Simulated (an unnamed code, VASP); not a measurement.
BiS7: VASP beside the unnamed code

The input INCAR:

```
PREC = Accurate
ENCUT = 600
EDIFF = 1E-6
ISMEAR = 0
SIGMA = 0.2
LREAL = False
LASPH = True
NELM = 60
ALGO = Normal
ISIF = 3
LWAVE = False
LCHARG = False
GGA = PE
IBRION = 2
NSW = 36
EDIFFG = -0.08
```

Contents of KPOINTS:

```
regular mesh
0
Gamma
  4 4 2
```

POSCAR

```
BiS7
1.0
    4.5651756400      0.0000000000      0.0000000000
    0.0000000000      4.5651756400      0.0000000000
    0.0000000000      0.0000000000      9.7495224300
Bi S
1 7
Direct
    0.0000000000      0.0000000000      0.0000000000
    0.5000000000      0.5000000000      0.2434863700
    0.5000000000      0.5000000000      0.7565136300
    0.5000000000      0.5000000000      0.0000000000
    0.0000000000      0.0000000000      0.3047801200
    0.0000000000      0.0000000000      0.6952198800
    0.0000000000      0.0000000000      0.5000000000
    0.5000000000      0.5000000000      0.5000000000
```

Input for the unnamed code:

```yaml
crystal:
  lattice:
    - [4.56517564, 0.0, 0.0]
    - [0.0, 4.56517564, 0.0]
    - [0.0, 0.0, 9.74952243]
  atoms:
    - { symbol: Bi, position: [0.0, 0.0, 0.0] }
    - { symbol: S, position: [0.5, 0.5, 0.24348637] }
    - { symbol: S, position: [0.5, 0.5, 0.75651363] }
    - { symbol: S, position: [0.5, 0.5, 0.0] }
    - { symbol: S, position: [0.0, 0.0, 0.30478012] }
    - { symbol: S, position: [0.0, 0.0, 0.69521988] }
    - { symbol: S, position: [0.0, 0.0, 0.5] }
    - { symbol: S, position: [0.5, 0.5, 0.5] }
basis:
  ecutwfc: 420
kpoints:
  mp_grid: { grid: [4, 4, 2] }
hamiltonian:
  xc: pbe
scf:
  occupations: { method: gaussian, width: 0.2 }
  lower_state_search: "off"
output:
  forces: true
  stress: true
  eigenvalues: true
relax:
  adjacent_minimum: "off"
  f_tol: 0.08
  max_steps: 16
  cell: { stress_tol: 0.8 }
```

Alike in both runs: task relaxation of cell and atoms; functional PBE; k mesh 4 × 4 × 2; occupations gaussian, width 0.2 eV; no spin polarisation.

|  | VASP | unnamed code |
| --- | --- | --- |
| version | VASP 6.6.1 | unnamed code |
| potentials or method | VASP PAW PBE potentials, release 64 (Bi_d, S) | scalar-relativistic, plane waves, PAW |
| plane-wave cutoff (eV) | 600 | 420 |
| valence electrons in the cell | 57 | 57 |

```csv
,VASP,unnamed code,unnamed code less VASP
"gap on the k mesh at the Fermi level, each at its own relaxed structure (eV)",none,none,-
relaxed volume (Å³/atom),20.24,20.53,+0.291
relaxed length of the cell vector where the two differ most in proportion (Å),10.168,11.256,+1.0876
```

A gap of «none» marks a metal or a gap that the smearing closes. One of these differences is far larger than is usual between the two programs; its cause wasn't traced.

Spin-orbit coupling is off throughout. Noted on VASP's run: the volume moved by over 15 %.

Cost of the runs:

|  | VASP | unnamed code |
| --- | --- | --- |
| wall time | not given | 96 s |
| run on | 1 core | 1 thread |
| processor | Intel Xeon 8259CL | Intel Xeon at 2.7 GHz |
| launch command | `mpirun -np 1 vasp_std > vasp.out` | `dft run input.yaml --threads 1 --pin off --max-ram 2560MiB --backend cpu --events-out ev --progress --plain --runs-dir out` |

Each time is that of a single run on a shared host, so it is rough. The unnamed code's time covers its whole relaxation, of 13 steps. The unnamed code was a development build. These times show the scale of the cost.
